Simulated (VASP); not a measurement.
## Ta3RhN4: relaxation of cell and atoms with PBE

Ta3RhN4:

```
Ta Rh N
1.0
     2.99684    0.00000    0.00000
     0.00000    2.99684    0.00000
     0.00000    0.00000    9.98683
Ta Rh N
3 1 4
Direct
  0.50000 0.50000 0.79373
  0.00000 0.00000 0.50000
  0.50000 0.50000 0.20627
  0.00000 0.00000 0.00000
  0.00000 0.00000 0.28298
  0.50000 0.50000 0.00000
  0.00000 0.00000 0.71702
  0.50000 0.50000 0.50000
```

The cell was generated, and may not be a known phase.

```yaml
Program: VASP 6.6.1
Task: relaxation of cell and atoms
Functional: PBE
Potentials_or_basis: VASP PAW PBE potentials, release 64 (Ta_pv, Rh_pv, N)
Cutoff: 600 eV
k_mesh: 10 × 10 × 4
Occupations: gaussian, width 0.1 eV
Spin: no spin polarisation
Dipole_correction: no
Further_INCAR_settings: ALGO = Normal; EDIFF = 1e-06; IBRION = 2; EDIFFG = -0.01; NSW = 100; ISIF = 3
```

```json
{
  "Relaxed volume": "11.24 Å³/atom",
  "Relaxed cell": "a = 2.991 Å, b = 2.991 Å, c = 10.050 Å, α = 90.00°, β = 90.00°, γ = 90.00°",
  "Space group after relaxing (to 0.1 Å)": "P4/mmm (No. 123)",
  "Energy gained by relaxing": "0.8 meV/atom",
  "Ionic steps": "5",
  "Pressure after relaxing": "0.0 GPa",
  "Largest force after relaxing": "0.006 eV/Å",
  "Band gap on the k mesh": "zero (bands 34 and 35 overlap by 3.09 eV)"
}
```

Forces on the atoms (eV/Å):
```
Ta   0.000  0.000 -0.006
Ta   0.000  0.000  0.000
Ta   0.000  0.000  0.006
Rh   0.000  0.000  0.000
N    0.000  0.000 -0.002
N    0.000  0.000  0.000
N    0.000  0.000  0.002
N    0.000  0.000  0.000
```

Stress tensor (GPa, compression positive):
```
-0.03  0.00  0.00
 0.00 -0.03  0.00
 0.00  0.00  0.05
```

The path:
```csv
step,energy change (eV),largest force (eV/Å),pressure (GPa),volume (Å³)
1,0.0000,0.2389,-0.01,89.69
2,-0.0056,0.0619,0.46,89.69
3,-0.0061,0.0172,0.69,89.68
4,-0.0046,0.0148,-1.40,90.36
5,-0.0066,0.0064,0.00,89.90
```

Final structure:
```
Ta Rh N
1.0
     2.99091    0.00000    0.00000
     0.00000    2.99091    0.00000
     0.00000    0.00000   10.04982
Ta Rh N
3 1 4
Direct
  0.50000 0.50000 0.79549
  0.00000 0.00000 0.50000
  0.50000 0.50000 0.20451
  0.00000 0.00000 0.00000
  0.00000 0.00000 0.28297
  0.50000 0.50000 0.00000
  0.00000 0.00000 0.71703
  0.50000 0.50000 0.50000
```

Levels at points of the mesh, in eV from the Fermi level:
```
           k point  band 31  band 32  band 33  band 34  band 35  band 36  band 37  band 38
(0.00, 0.00, 0.00)    -2.58    -2.46    -2.46    -2.44    -2.42    -2.19     1.12     1.97
(0.50, 0.00, 0.00)    -1.55    -0.88    -0.82    -0.43     1.64     1.76     1.95     2.25
(0.50, 0.50, 0.00)    -1.71    -0.53    -0.41    -0.41     0.01     2.28     2.28     2.76
(0.00, 0.00, 0.50)    -2.68    -2.52    -2.45    -2.45    -2.19    -1.58     1.40     1.94
(0.50, 0.00, 0.50)    -1.64    -1.56    -0.81     0.66     1.38     1.68     1.83     2.20
(0.50, 0.50, 0.50)    -1.29    -0.53    -0.39    -0.39     0.10     2.28     2.28     3.00
```

Run time: 12 min on 1 thread of Oxide Virtual Turin-like Processor (shared host), peak memory 0.36 GiB.

Caveat: spin-orbit coupling is left out, which moves the levels of the heavy elements.
